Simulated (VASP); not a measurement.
## HfTe5Mo: single point with PBE

Crystal: HfTe5Mo.

```
Hf Te Mo
1.0
    -3.76870    3.76870    3.49891
     3.76870   -3.76870    3.49891
     3.76870    3.76870   -3.49891
Hf Te Mo
1 5 1
Cartesian
  0.0000 0.0000 0.0000
  1.7867 1.7867 3.4989
  1.9820 1.9820 0.0000
  1.7867 -1.7867 3.4989
  -1.7867 1.7867 3.4989
  0.0000 3.7687 1.7495
  3.7687 0.0000 1.7495
```

The cell was generated, and may not be a known phase.

- Program: VASP 6.6.1
- Task: single point
- Functional: PBE
- Potentials or basis: VASP PAW PBE potentials, release 64 (Hf_pv, Te, Mo_sv)
- Cutoff: 500 eV
- k mesh: 4 × 4 × 4
- Occupations: gaussian, width 0.2 eV
- Spin: no spin polarisation
- Dipole correction: no
- Further INCAR settings: ALGO = Normal; EDIFF = 1e-06; NBANDS = 36

```json
{"Pressure": "0.1 GPa", "Largest force": "0.031 eV/Å", "Band gap on the k mesh": "zero (bands 27 and 28 overlap by 0.50 eV)"}
```

Forces in eV/Å, atoms in the order of the input:
```
Hf   0.000  0.000  0.000
Te   0.022  0.022  0.000
Te  -0.022 -0.022  0.000
Te   0.022 -0.022  0.000
Te  -0.022  0.022  0.000
Te   0.000  0.000  0.000
Mo   0.000  0.000  0.000
```

Stress tensor (GPa, compression positive):
```
-0.11  0.00  0.00
 0.00 -0.11  0.00
 0.00  0.00  0.41
```

Levels at points of the mesh, in eV from the Fermi level:
```csv
k point,band 23,band 24,band 25,band 26,band 27,band 28,band 29,band 30,band 31,band 32
"(0.00, 0.00, 0.00)",-0.85,-0.76,-0.16,-0.16,-0.10,0.19,0.22,0.32,0.58,1.25
"(0.50, 0.00, 0.00)",-2.22,-1.64,-0.51,-0.32,-0.15,-0.08,0.37,0.70,1.00,1.25
"(0.50, 0.50, 0.00)",-1.73,-0.66,-0.37,-0.19,-0.16,-0.09,-0.06,0.51,1.03,1.34
"(0.50, 0.50, 0.50)",-1.76,-0.88,-0.88,-0.29,-0.29,-0.29,0.07,0.71,0.94,0.94
```

It took 2.7 min on 1 thread of AMD EPYC 7R43 64-Core Processor (Zen 3), with other jobs on the host, peak memory 0.32 GiB.

Caveat: spin-orbit coupling is left out, which moves the levels of the heavy elements.
